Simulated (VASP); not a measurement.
# HfO2 (P1) in VASP: further runs

HfO2 is run at these levels: PBE; tasks: single point, relaxation of cell and atoms.

Program: VASP 6.6.1. These are calculated values, not measurements. Logs are shortened: lines on timing, memory, paths and dates and some standing lists are left out, and cuts for length are marked.

**1. The cell of the first run**

The typed cell holds 6 atoms: a = 3.598 Å, b = 3.664 Å, c = 4.989 Å, α = 87.75°, β = 87.93°, γ = 79.31°.

**2. Single point, PBE (atoms moved at random and the cell strained at random)**

The input, INCAR:

```
SYSTEM = HfO2
ALGO = Normal
EDIFF = 1E-6
ENCUT = 520
GGA = PE
ISIF = 2
ISMEAR = 0
LASPH = .TRUE.
LCHARG = .TRUE.
LELF = .TRUE.
LREAL = .FALSE.
LVHAR = .TRUE.
LWAVE = .FALSE.
NBANDS = 31
NELM = 100
PREC = Accurate
SIGMA = 0.05
```

The input, KPOINTS:

```
k-points
0
G
  6 6 4
  0 0 0
```

The input, POSCAR:

```
HfO2
1.0
    3.5811735758      0.3376501676      0.0602101798
    0.3376501676      3.6478120717      0.0666120779
    0.0879349624      0.0972847213      4.9877155969
Hf O
2 4
Direct
    0.4598486494      0.5199770159      0.4969194964
    0.0368164418      0.0378736023      0.0141175829
   -0.0109293887      0.4781704741      0.6776853058
    0.5130386582     -0.0656275346      0.8034411521
    0.4810649270      0.0122452890      0.3164654688
    0.0201607123      0.5173611534      0.1913709941
```

Potentials or basis: VASP PAW PBE potentials, release 64 (Hf_pv, O).

The run is started by

```
cat potpaw_PBE.64/Hf_pv/POTCAR potpaw_PBE.64/O/POTCAR > POTCAR
mpirun -np 1 vasp_std > vasp.out
```

OUTCAR:

```text
SYSTEM = HfO2
   EDIFF = 1E-6
   ENCUT = 520
   GGA = PE
   ISIF = 2
   ISMEAR = 0
   LASPH = .TRUE.
   LREAL = .FALSE.
   NELM = 100
   PREC = Accurate

 ion  position               nearest neighbor table
   1  0.460  0.520  0.497-   3 1.92   5 2.00   5 2.09   3 2.11   4 2.23   6 2.24   6 2.48   4 2.57
                             2 3.25   2 3.41   2 3.44   2 3.53   2 3.57   2 3.58   2 3.80
   2  0.037  0.038  0.014-   4 1.96   6 1.99   6 2.08   5 2.22   3 2.27   4 2.29   5 2.47   3 2.73
                             1 3.25   1 3.41   1 3.44   1 3.53   1 3.57   1 3.58   1 3.80
   3  0.989  0.478  0.678-   1 1.92   1 2.11   2 2.27   2 2.73
   4  0.513  0.934  0.803-   2 1.96   1 2.23   2 2.29   1 2.57
   5  0.481  0.012  0.316-   1 2.00   1 2.09   2 2.22   2 2.47
   6  0.020  0.517  0.191-   2 1.99   2 2.08   1 2.24   1 2.48

  LATTYP: Found a triclinic cell.
 ALAT       =     3.6640111511
 B/A-ratio  =     0.9818637909
 C/A-ratio  =     1.3617423682
 COS(alpha) =     0.0361045577
 COS(beta)  =     0.0392098672
 COS(gamma) =     0.1854780587

  Lattice vectors:

 A1 = (  -0.3376501676,  -3.6478120717,  -0.0666120779)
 A2 = (  -3.5811735758,  -0.3376501676,  -0.0602101798)
 A3 = (  -0.0879349624,  -0.0972847213,  -4.9877155969)

Analysis of symmetry for initial positions (statically):
=====================================================================
 Subroutine PRICEL returns:
 Original cell was already a primitive cell.

 Routine SETGRP: Setting up the symmetry group for a
 triclinic supercell.

 Subroutine GETGRP returns: Found  1 space group operations
 (whereof  1 operations were pure point group operations)
 out of a pool of  2 trial point group operations.

The static configuration has the point symmetry C_1 .

Analysis of symmetry for dynamics (positions and initial velocities):
=====================================================================
 Subroutine PRICEL returns:
 Original cell was already a primitive cell.

 Routine SETGRP: Setting up the symmetry group for a
 triclinic supercell.

 Subroutine GETGRP returns: Found  1 space group operations
 (whereof  1 operations were pure point group operations)
 out of a pool of  2 trial point group operations.

The dynamic configuration has the point symmetry C_1 .

 Subroutine INISYM returns: Found  1 space group operations
 (whereof  1 operations are pure point group operations),
 and found     1 'primitive' translations

[... 100 lines left out ...]
   ENCUT  =  520.0 eV  38.22 Ry    6.18 a.u.   6.69  6.81  9.28*2*pi/ulx,y,z
   NELM   =    100;   NELMIN=  2; NELMDL= -5     # of ELM steps
   EDIFF  = 0.1E-05   stopping-criterion for ELM
   LREAL  =      F    real-space projection
   EDIFFG = 0.1E-04   stopping-criterion for IOM
   NSW    =      0    number of steps for IOM
   IBRION =     -1    ionic relax: 0-MD 1-quasi-New 2-CG
   NFREE  =      0    steps in history (QN), initial steepest desc. (CG)
   ISIF   =      2    stress and relaxation
   ISYM   =      2    0-nonsym 1-usesym 2-fastsym
   POTIM  = 0.5000    time-step for ionic-motion
   TEBEG  =    0.0;   TEEND  =   0.0 temperature during run
   PSTRESS=    0.0 pullay stress
   NELECT =      44.0000    total number of electrons
   NUPDOWN=      -1.0000    fix difference up-down
   EMIN   =  10.00;   EMAX   =-10.00  energy-range for DOS
   EFERMI =   0.00;   METHOD = LEGACY
   ISMEAR =     0;   SIGMA  =   0.05  broadening in eV -4-tet -1-fermi 0-gaus
   EFERMI_NEDOS =   21; number of points for ismear=-14 and -15
   IALGO  =     38    algorithm
   IMIX   =      4    mixing-type and parameters
     AMIX     =   0.40;   BMIX     =  1.00
     AMIX_MAG =   1.60;   BMIX_MAG =  1.00
  volume/ion in A,a.u.               =      10.76        72.60
  Fermi-wavevector in a.u.,A,eV,Ry     =   1.440770  2.722660 28.243217  2.075818
  Thomas-Fermi vector in A             =   2.559477
   LORBIT       =      0    0 simple, 1 ext, 2 COOP (PROOUT), +10 PAW based schemes
   GGA     = PE    functional components
   LHFCALC =     F    Hartree Fock is set to
   AEXX    =    0.0000 exact exchange contribution
   IVDW    =     0    specifies the selected vdW correction
   LEPSILON=     F    determine dielectric tensor
   LRPA    =     F    only Hartree local field effects (RPA)
 non-spin polarized calculation
 Gauss-broadening in eV      SIGMA  =   0.05
  energy-cutoff  :      520.00
  volume of cell :       64.55
 maximum number of plane-waves:      1754
   NGX = 13   NGY = 13   NGZ = 19

 number of electron      44.0000002 magnetization

 Free energy of the ion-electron system (eV)
  ---------------------------------------------------
  ext. energy  EPLUGINS =         0.00000000
  ---------------------------------------------------
  free energy    TOTEN  =       -58.73913823 eV

  energy without entropy =      -58.73913823  energy(sigma->0) =      -58.73913823

 E-fermi :   4.6614     XC(G=0): -11.8807

 val. band max:        4.4222087594   @ k =   0.1667   0.1667   0.0000
 cond. band min:       7.1938908376   @ k =   0.0000   0.0000   0.0000
 fundamental gap:      2.7716820781
 Fermi energy:         4.6613841091

 k-point     1 :       0.0000    0.0000    0.0000
  band No.  band energies     occupation
      1     -25.6996      2.00000
      2     -25.4307      2.00000
      3     -25.2221      2.00000
      4     -25.1785      2.00000
      5     -25.1080      2.00000
      6     -24.9630      2.00000
[... 805 lines left out ...]
     30      13.2217      0.00000
     31      13.4304      0.00000

 [... further k-points ...]
[... 5 lines left out ...]
  --------------------------------------------------------------------------------------
  -------------------------------------------------------------------------------------
  Total        3.4060822      4.7654788     11.3449883    -12.9781584      0.0396066     -3.3691703
  in kB       84.5419797    118.2834082    281.5926652   -322.1293944      0.9830701    -83.6257927
  external PRESSURE =     161.4726844 kB  Pullay stress =       0.0000000 kB

 VOLUME and BASIS-vectors are now :
 -----------------------------------------------------------------------------
  energy-cutoff  :      520.00
  volume of cell :       64.55
      direct lattice vectors                 reciprocal lattice vectors
     3.581173576  0.337650168  0.060210180     0.281764406 -0.025999332 -0.004460480
     0.337650168  3.647812072  0.066612078    -0.025999332  0.276633649 -0.004937326
     0.087934962  0.097284721  4.987715597    -0.003054147 -0.003380649  0.200612371

 POSITION                                       TOTAL-FORCE (eV/Angst)
 -----------------------------------------------------------------------------------
      1.86606      2.10039      2.54082         1.727526     -0.605312      0.418834
      0.14588      0.15196      0.07515        -0.938758     -0.255415     -1.303192
      3.76308      2.14416      3.47151        -0.679163     -1.527678      1.257215
      2.22342      3.65981      4.10047        -0.157895      1.179996      1.070773
      1.75474      0.23789      1.60822         0.224514      0.050748     -1.085265
      0.26371      1.91266      0.99018        -0.176223      1.157661     -0.358365
 -----------------------------------------------------------------------------------
    total drift:                               -0.000287      0.000429      0.000232

  FREE ENERGIE OF THE ION-ELECTRON SYSTEM (eV)
  ---------------------------------------------------
  free  energy   TOTEN  =       -58.7391382292 eV

  energy  without entropy=      -58.7391382292  energy(sigma->0) =      -58.73913823
```

Run time: 70 s. Hardware: 1 thread of Intel Xeon 6975P-C (Granite Rapids), shared host; peak memory 0.26 GiB.

Results:

- Free energy: -58.7391 eV
- Pressure: 16.1 GPa
- Largest force: 2.092 eV/Å
- Band gap on the k mesh: 2.77 eV (least direct gap 2.84 eV)

Forces in eV/Å, atoms in the order of the input:
```
Hf   1.728 -0.605  0.419
Hf  -0.939 -0.255 -1.303
O   -0.679 -1.528  1.257
O   -0.158  1.180  1.071
O    0.225  0.051 -1.085
O   -0.176  1.158 -0.358
```

Caveat: the cell differs from its parent crystal (atoms moved at random and the cell strained at random); the stress differs along the axes, from 8 to 28 GPa; spin-orbit coupling is left out, which moves the levels of the heavy elements; forces of over 1 eV/Å act on the atoms, so gaps and moduli don't describe the material at rest.

**3. Relaxation of cell and atoms, PBE**

The input, INCAR:

```
SYSTEM = HfO2
PREC = Accurate ; ENCUT = 600
EDIFF = 1E-7 ; ISMEAR = 0
SIGMA = 0.05 ; LREAL = .False.
LASPH = .True. ; NELM = 60
ALGO = Normal ; ISIF = 3
LWAVE = .False. ; LCHARG = .False.
GGA = PE ; IBRION = 2
NSW = 100 ; EDIFFG = -0.01
```

The input, KPOINTS:

```
Automatic mesh
0
Gamma
  6 6 4
  0 0 0
```

POSCAR is that of step 2.

Potentials or basis: VASP PAW PBE potentials, release 64 (Hf_pv, O).

The run is started by

```
cat potpaw_PBE.64/Hf_pv/POTCAR potpaw_PBE.64/O/POTCAR > POTCAR
mpirun -np 1 vasp_std > vasp.out
```

Run time: 41 min. Hardware: 1 thread of Intel Xeon 6975P-C (Granite Rapids), shared host; peak memory 0.29 GiB.

It converged, with:

```
Free energy                           : -60.7553 eV
Relaxed volume                        : 11.25 Å³/atom
Relaxed cell                          : a = 3.433 Å, b = 3.797 Å, c = 5.178 Å, α = 90.00°, β = 90.00°, γ = 90.01°
Space group after relaxing (to 0.1 Å) : Pmn2_1 (No. 31)
Energy gained by relaxing             : 334.0 meV/atom
Ionic steps                           : 64
Pressure after relaxing               : 0.0 GPa
Largest force after relaxing          : 0.010 eV/Å
Band gap on the k mesh                : 3.83 eV (least direct gap 4.18 eV)
```

Forces on the atoms (eV/Å):
```
Hf  -0.002 -0.005 -0.005
Hf   0.008  0.003  0.001
O   -0.002  0.007 -0.002
O    0.006 -0.002  0.005
O   -0.005 -0.001  0.008
O   -0.004 -0.002 -0.008
```

Step by step:
```tsv
step	energy change (eV)	largest force (eV/Å)	pressure (GPa)	volume (Å³)
1	0.0000	2.0906	15.88	64.55
3	-1.6776	0.8185	-10.78	71.52
5	-1.8975	0.5804	0.55	68.04
7	-1.9343	0.4136	0.29	68.06
9	-1.9450	0.2013	-0.45	68.21
11	-1.9492	0.1071	0.21	67.97
13	-1.9526	0.1212	-0.21	68.00
15	-1.9571	0.2661	0.91	67.50
17	-1.9595	0.1751	0.44	67.55
19	-1.9598	0.1467	0.25	67.57
21	-1.9618	0.0492	-0.25	67.72
23	-1.9624	0.0642	-0.09	67.68
25	-1.9632	0.0725	0.25	67.59
27	-1.9647	0.1358	-0.36	67.79
29	-1.9653	0.1007	-0.19	67.74
31	-1.9679	0.1239	0.06	67.69
33	-1.9683	0.1390	0.16	67.67
35	-1.9718	0.1370	-0.13	67.76
37	-1.9740	0.1634	-0.12	67.77
39	-1.9728	0.4123	0.66	67.60
41	-1.9819	0.2444	0.08	67.73
43	-1.9894	0.2053	-0.71	67.87
45	-1.9950	0.1633	0.47	67.48
47	-1.9998	0.1394	-0.81	67.76
49	-2.0021	0.0912	0.32	67.42
51	-2.0033	0.0597	-0.21	67.54
53	-2.0036	0.0265	0.18	67.43
55	-2.0038	0.0263	-0.09	67.50
57	-2.0039	0.0190	0.04	67.47
59	-2.0039	0.0234	0.08	67.46
61	-2.0041	0.0270	-0.08	67.51
63	-2.0041	0.0157	0.05	67.48
64	-2.0042	0.0098	-0.01	67.50
```

Final structure:
```yaml
crystal:
  lattice:
    - [3.43343, 0.00559, 0.00284]
    - [-0.00658, 3.79685, -0.00074]
    - [-0.00452, 0.00081, 5.17801]
  atoms:
    - { symbol: Hf, position: [0.50006, 0.55363, 0.48804] }
    - { symbol: Hf, position: [0.99962, 0.05350, 0.01206] }
    - { symbol: O, position: [0.99999, 0.39958, 0.68095] }
    - { symbol: O, position: [0.49971, 0.89982, 0.81896] }
    - { symbol: O, position: [0.50035, 0.04674, 0.30515] }
    - { symbol: O, position: [0.00026, 0.54673, 0.19483] }
```

Levels at points of the mesh, in eV from the valence-band top:
| k point | band 18 | band 19 | band 20 | band 21 | band 22 | band 23 | band 24 | band 25 | band 26 |
| --- | --- | --- | --- | --- | --- | --- | --- | --- | --- |
| (0.00, 0.00, 0.00) | -1.84 | -0.89 | -0.65 | -0.09 | -0.03 | 4.33 | 5.32 | 5.76 | 5.78 |
| (0.50, 0.00, 0.00) | -2.16 | -1.04 | -1.04 | -0.57 | -0.57 | 4.34 | 4.34 | 6.42 | 6.42 |
| (0.00, 0.50, 0.00) | -2.09 | -1.66 | -1.66 | -0.57 | -0.56 | 4.76 | 4.76 | 6.23 | 6.24 |
| (0.50, 0.50, 0.00) | -1.66 | -1.29 | -1.28 | -0.42 | -0.41 | 5.64 | 5.65 | 5.88 | 5.88 |
| (0.00, 0.00, 0.50) | -1.70 | -1.47 | -0.95 | -0.52 | 0.00 | 4.93 | 4.93 | 5.74 | 6.14 |
| (0.50, 0.00, 0.50) | -1.94 | -1.77 | -1.77 | -1.21 | -1.21 | 4.54 | 4.54 | 6.08 | 6.08 |
| (0.00, 0.50, 0.50) | -2.35 | -1.43 | -1.43 | -0.52 | -0.52 | 4.63 | 4.64 | 5.65 | 5.65 |
| (0.50, 0.50, 0.50) | -2.09 | -1.49 | -1.48 | -0.30 | -0.30 | 5.59 | 5.59 | 6.02 | 6.02 |

Caveat: spin-orbit coupling is left out, which moves the levels of the heavy elements.
